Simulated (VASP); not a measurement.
# CoGe3 (Pm-3m) in VASP: settings compared

CoGe3 is run at these levels: r2SCAN, PBEsol; tasks: single point.

Program: VASP 6.6.1. These are calculated values, not measurements. Logs are shortened: lines on timing, memory, paths and dates and some standing lists are left out, and cuts for length are marked.

### 1 The cell of the first run

Symmetry: Pm-3m, No. 221, cubic system. Conventional cell: a = 3.926 Å, b = 3.926 Å, c = 3.926 Å, α = 90.00°, β = 90.00°, γ = 90.00°. Ge (site symmetry 4/mmm) has 8 Ge at 2.78 Å and 4 Co at 2.78 Å within 3.7 Å. Ge (site symmetry 4/mmm) has 8 Ge at 2.78 Å and 4 Co at 2.78 Å within 3.7 Å. Within 3.7 Å of Co (site symmetry m-3m) lie 12 Ge at 2.78 Å.

### 2 Single point, r2SCAN, collinear spin, antiferromagnetic start

The input, POSCAR:

```
CoGe3
1.0
    3.9257872121      0.0000000000      0.0000000000
    0.0000000000      3.9257872121      0.0000000000
    0.0000000000      0.0000000000      7.8515744242
Ge Co
6 2
Direct
    1.0000000000      0.5000000000      0.2500000000
    0.5000000000      1.0000000000      0.2500000000
    0.5000000000      0.5000000000      0.0000000000
    1.0000000000      0.5000000000      0.7500000000
    0.5000000000      1.0000000000      0.7500000000
    0.5000000000      0.5000000000      0.5000000000
    1.0000000000      0.0000000000      0.0000000000
    1.0000000000      0.0000000000      0.5000000000
```

The input, INCAR.step1:

```
ALGO = Normal
EDIFF = 1E-4
ENCUT = 520
GGA = PE
ISMEAR = 0
ISPIN = 2
KPAR = 4
LASPH = True
LCHARG = False
LMAXMIX = 4
LREAL = False
LWAVE = True
MAGMOM = 0 0 0 0 0 0 2 -2
NBANDS = 65
NELM = 150
PREC = Accurate
SIGMA = 0.1
```

The input, INCAR.step2:

```
ALGO = Normal
EDIFF = 1E-7
ENCUT = 520
ISIF = 2
ISMEAR = 0
ISPIN = 2
ISTART = 1
KPAR = 4
LASPH = True
LCHARG = True
LMAXMIX = 4
LMIXTAU = True
LORBIT = 11
LREAL = False
LVHAR = True
LWAVE = False
MAGMOM = 0 0 0 0 0 0 2 -2
METAGGA = R2SCAN
NBANDS = 65
NELM = 150
PREC = Accurate
SIGMA = 0.1
```

The input, KPOINTS:

```
k-points
0
Gamma
  10 10 5
```

Potentials or basis: VASP PAW PBE potentials, release 64 (Ge_d, Co).

Command:

```sh
$ cat potpaw_PBE.64/Ge_d/POTCAR potpaw_PBE.64/Co/POTCAR > POTCAR
$ cp INCAR.step1 INCAR
$ mpirun -np 4 vasp_std > vasp.out
$ cp INCAR.step2 INCAR
$ mpirun -np 4 vasp_std > vasp.out
```

OUTCAR:

```text
EDIFF = 1E-7
   ENCUT = 520
   ISIF = 2
   ISMEAR = 0
   ISPIN = 2
   ISTART = 1
   LASPH = True
   LORBIT = 11
   LREAL = False
   METAGGA = R2SCAN
   NELM = 150
   PREC = Accurate

 ion  position               nearest neighbor table
   1  0.000  0.500  0.250-   2 2.78   3 2.78   6 2.78   7 2.78   8 2.78   2 2.78   7 2.78   8 2.78
                             2 2.78   3 2.78   6 2.78   2 2.78
   2  0.500  0.000  0.250-   1 2.78   3 2.78   6 2.78   7 2.78   8 2.78   1 2.78   3 2.78   6 2.78
                             1 2.78   7 2.78   8 2.78   1 2.78
   3  0.500  0.500  0.000-   1 2.78   2 2.78   4 2.78   5 2.78   7 2.78   2 2.78   5 2.78   7 2.78
                             1 2.78   4 2.78   7 2.78   7 2.78
   4  0.000  0.500  0.750-   3 2.78   5 2.78   6 2.78   7 2.78   8 2.78   5 2.78   7 2.78   8 2.78
                             3 2.78   5 2.78   6 2.78   5 2.78
   5  0.500  0.000  0.750-   3 2.78   4 2.78   6 2.78   7 2.78   8 2.78   3 2.78   4 2.78   6 2.78
                             4 2.78   7 2.78   8 2.78   4 2.78
   6  0.500  0.500  0.500-   1 2.78   2 2.78   4 2.78   5 2.78   8 2.78   2 2.78   5 2.78   8 2.78
                             1 2.78   4 2.78   8 2.78   8 2.78
   7  0.000  0.000  0.000-   1 2.78   2 2.78   3 2.78   4 2.78   5 2.78   1 2.78   3 2.78   4 2.78
                             2 2.78   3 2.78   5 2.78   3 2.78
   8  0.000  0.000  0.500-   1 2.78   2 2.78   4 2.78   5 2.78   6 2.78   1 2.78   4 2.78   6 2.78
                             2 2.78   5 2.78   6 2.78   6 2.78

  LATTYP: Found a simple tetragonal cell.
 ALAT       =     3.9257872121
 C/A-ratio  =     2.0000000000

  Lattice vectors:

 A1 = (   3.9257872121,   0.0000000000,   0.0000000000)
 A2 = (   0.0000000000,   3.9257872121,   0.0000000000)
 A3 = (   0.0000000000,   0.0000000000,   7.8515744242)

Analysis of symmetry for initial positions (statically):
=====================================================================
 Subroutine PRICEL returns following result:

  LATTYP: Found a simple cubic cell.
 ALAT       =     3.9257872121
[... 12 lines left out ...]
 Subroutine GETGRP returns: Found 16 space group operations
 (whereof 16 operations were pure point group operations)
 out of a pool of 16 trial point group operations.

The static configuration has the point symmetry D_4h.

Analysis of symmetry for dynamics (positions and initial velocities):
=====================================================================
 Subroutine PRICEL returns following result:

  LATTYP: Found a simple cubic cell.
 ALAT       =     3.9257872121
[... 12 lines left out ...]
 Subroutine GETGRP returns: Found 16 space group operations
 (whereof 16 operations were pure point group operations)
 out of a pool of 16 trial point group operations.

The dynamic configuration has the point symmetry D_4h.

Analysis of structural, dynamic, and magnetic symmetry:
=====================================================================
 Subroutine PRICEL returns following result:

  LATTYP: Found a simple cubic cell.
[... 177 lines left out ...]
 Fermi energy:         8.8197346721

 spin component 1

 k-point     1 :       0.0000    0.0000    0.0000
  band No.  band energies     occupation
      1     -16.9888      1.00000
      2     -16.9888      1.00000
      3     -16.9831      1.00000
      4     -16.9696      1.00000
      5     -16.9558      1.00000
      6     -16.8975      1.00000
[... 1573 lines left out ...]
     62      13.4789      0.00000
     63      13.6619      0.00000

 [... further k-points ...]

 spin component 2

 k-point     1 :       0.0000    0.0000    0.0000
  band No.  band energies     occupation
      1     -16.9888      1.00000
      2     -16.9888      1.00000
      3     -16.9831      1.00000
      4     -16.9696      1.00000
      5     -16.9558      1.00000
      6     -16.8975      1.00000
[... 1573 lines left out ...]
     62      13.4789      0.00000
     63      13.6619      0.00000

 [... further k-points ...]

 [bands above 63 left out]

------------------------ aborting loop because EDIFF is reached ----------------------------------------

  FORCE on cell =-STRESS in cart. coord.  units (eV):
  Direction    XX          YY          ZZ          XY          YZ          ZX
  --------------------------------------------------------------------------------------
  -------------------------------------------------------------------------------------
  Total        3.7341189      3.7341189      4.6544529      0.0000000      0.0000000      0.0000000
  in kB       49.4411384     49.4411384     61.6267070      0.0000000      0.0000000      0.0000000
  external PRESSURE =      53.5029946 kB  Pullay stress =       0.0000000 kB

 VOLUME and BASIS-vectors are now :
 -----------------------------------------------------------------------------
  energy-cutoff  :      520.00
  volume of cell :      121.01
      direct lattice vectors                 reciprocal lattice vectors
     3.925787212  0.000000000  0.000000000     0.254725981  0.000000000  0.000000000
     0.000000000  3.925787212  0.000000000     0.000000000  0.254725981  0.000000000
     0.000000000  0.000000000  7.851574424     0.000000000  0.000000000  0.127362991

 POSITION                                       TOTAL-FORCE (eV/Angst)
 -----------------------------------------------------------------------------------
      0.00000      1.96289      1.96289        -0.000000      0.000000      0.000000
      1.96289      0.00000      1.96289        -0.000000      0.000000      0.000000
      1.96289      1.96289      0.00000         0.000000     -0.000000     -0.000000
      0.00000      1.96289      5.88868        -0.000000      0.000000      0.000000
      1.96289      0.00000      5.88868        -0.000000      0.000000      0.000000
      1.96289      1.96289      3.92579         0.000000     -0.000000     -0.000000
      0.00000      0.00000      0.00000        -0.000000      0.000000     -0.000000
      0.00000      0.00000      3.92579        -0.000000      0.000000     -0.000000
 -----------------------------------------------------------------------------------
    total drift:                                0.000000      0.000000      0.000000

  FREE ENERGIE OF THE ION-ELECTRON SYSTEM (eV)
  ---------------------------------------------------
  free  energy   TOTEN  =      -104.9964955377 eV

  energy  without entropy=     -104.9745458440  energy(sigma->0) =     -104.98552069

 total charge

# of ion       s       p       d       tot
------------------------------------------
    1        1.204   1.067  10.068  12.338
    2        1.204   1.067  10.068  12.338
    3        1.205   1.058  10.069  12.332
    4        1.204   1.067  10.068  12.338
    5        1.204   1.067  10.068  12.338
    6        1.205   1.058  10.069  12.332
    7        0.357   0.307   7.361   8.026
    8        0.357   0.307   7.361   8.026
--------------------------------------------------
tot          7.939   6.997  75.132  90.067

 magnetization (x)

# of ion       s       p       d       tot
------------------------------------------
    1        0.000   0.000   0.000   0.000
    2        0.000   0.000   0.000   0.000
    3        0.027  -0.026  -0.002  -0.001
    4        0.000   0.000   0.000   0.000
    5        0.000   0.000   0.000   0.000
    6       -0.027   0.026   0.002   0.001
    7        0.006  -0.004   1.645   1.647
    8       -0.006   0.004  -1.645  -1.647
--------------------------------------------------
tot          0.000   0.000   0.000   0.000
```

OSZICAR.step1:

```text
N       E                     dE             d eps       ncg     rms          rms(c)
DAV:   1     0.116995717257E+04    0.11700E+04   -0.42064E+04 20023   0.445E+03
DAV:   2     0.212997394525E+03   -0.95696E+03   -0.91427E+03 16380   0.108E+03
DAV:   3    -0.171031076699E+02   -0.23010E+03   -0.22133E+03 16445   0.272E+02
DAV:   4    -0.395423501864E+02   -0.22439E+02   -0.21552E+02 18876   0.893E+01
DAV:   5    -0.403527430881E+02   -0.81039E+00   -0.80313E+00 18226   0.190E+01    0.192E+01
DAV:   6    -0.647334367053E+02   -0.24381E+02   -0.12036E+02 22245   0.773E+01    0.536E+01
DAV:   7    -0.412279052385E+02    0.23506E+02   -0.28519E+01 18271   0.579E+01    0.207E+01
DAV:   8    -0.376644418862E+02    0.35635E+01   -0.13874E+01 20554   0.261E+01    0.288E+00
DAV:   9    -0.378274076767E+02   -0.16297E+00   -0.19691E+00 18387   0.541E+00    0.175E+00
DAV:  10    -0.378243597409E+02    0.30479E-02   -0.12429E-01 20110   0.305E+00    0.417E-01
DAV:  11    -0.378254962900E+02   -0.11365E-02   -0.17318E-02 21489   0.133E+00    0.227E-01
DAV:  12    -0.378260909290E+02   -0.59464E-03   -0.23275E-03 18562   0.555E-01    0.112E-01
DAV:  13    -0.378262170926E+02   -0.12616E-03   -0.42255E-04 16247   0.580E-01    0.384E-02
DAV:  14    -0.378262305295E+02   -0.13437E-04   -0.10914E-04 10599   0.163E-01
   1 F= -.37826231E+02 E0= -.37812939E+02  d E =-.265822E-01  mag=    -0.0000
```

Wall time 15 min (4 MPI ranks of Intel Xeon 6975P-C (Granite Rapids), shared host); peak memory 0.76 GiB.

Results:

```
Free energy                                           : -104.9965 eV
Pressure                                              : 5.4 GPa
Band gap on the k mesh                                : zero (filled and empty bands overlap)
Net moment                                            : 0.00 μB per cell
Site moments                                          : Ge +0.00, -0.00 (each value once); Co +1.65, -1.65 μB
Valence electrons inside the program's atomic spheres : Ge 12.34, 12.33 (each value once); Co 8.03
```

Stress tensor (GPa, compression positive):
```
4.94 0.00 0.00
0.00 4.94 0.00
0.00 0.00 6.16
```

Levels at points of the mesh, in eV from the Fermi level:
Spin up:
```tsv
k point	band 49	band 50	band 51	band 52	band 53	band 54
(0.00, 0.00, 0.00)	-0.89	-0.63	-0.38	0.41	0.51	0.51
(0.50, 0.00, 0.00)	-0.91	-0.25	-0.11	-0.05	0.57	0.88
(0.50, 0.50, 0.00)	-1.03	-0.62	-0.62	-0.37	-0.26	0.90
```
Spin down:
```
           k point  band 48  band 49  band 50  band 51  band 52  band 53  band 54  band 55
(0.00, 0.00, 0.00)    -0.93    -0.89    -0.63    -0.38     0.41     0.51     0.51     0.57
(0.50, 0.00, 0.00)    -0.92    -0.91    -0.25    -0.11    -0.05     0.57     0.88     1.00
(0.50, 0.50, 0.00)    -1.08    -1.03    -0.62    -0.62    -0.37    -0.26     0.90     1.32
```

Caveat: the cell stands under pressure; the antiferromagnetic order is the one typed at the start, and another may lie lower; the PAW data sets were made with another functional, which shifts forces and pressure a little.

### 3 Single point, PBEsol, collinear spin, ferromagnetic start

The input, INCAR:

```
SYSTEM = CoGe3
  PREC = Accurate
  ENCUT = 520
  EDIFF = 1E-7
  ISMEAR = 0
  SIGMA = 0.1
  LREAL = .False.
  LASPH = .True.
  NELM = 150
  ALGO = Normal
  ISIF = 2
  LWAVE = .False.
  LCHARG = .False.
  ISPIN = 2
  MAGMOM = 0.02 0.02 0.02 1.15
  LORBIT = 11
  NUPDOWN = 1.12
  LMAXMIX = 4
  GGA = PS
  NBANDS = 38
```

The input, KPOINTS:

```
regular mesh
0
Gamma
  10 10 10
  0 0 0
```

The input, POSCAR:

```
CoGe3
1.0
    3.9257872121      0.0000000000      0.0000000000
    0.0000000000      3.9257872121      0.0000000000
    0.0000000000      0.0000000000      3.9257872121
Ge Co
3 1
Direct
    0.0000000000      0.5000000000      0.5000000000
    0.5000000000      0.0000000000      0.5000000000
    0.5000000000      0.5000000000      0.0000000000
    0.0000000000      0.0000000000      0.0000000000
```

Potentials or basis: VASP PAW PBE potentials, release 64 (Ge_d, Co).

Command:

```sh
$ cat potpaw_PBE.64/Ge_d/POTCAR potpaw_PBE.64/Co/POTCAR > POTCAR
$ mpirun -np 1 vasp_std > vasp.out
```

Wall time 4.8 min (1 thread of AMD EPYC 7R13 (Zen 3), shared host); peak memory 0.28 GiB.

It converged, with:

- Free energy: -21.0828 eV
- Pressure: 1.3 GPa
- Net moment: 1.12 μB per cell
- Site moments: Ge +0.02; Co +1.03 μB
- Valence electrons inside the program's atomic spheres: Ge 12.32; Co 8.06

Caveat: the PAW data sets were made with another functional, which shifts forces and pressure a little; the total moment is fixed, so each spin has its own Fermi level and the state may be an excited one.
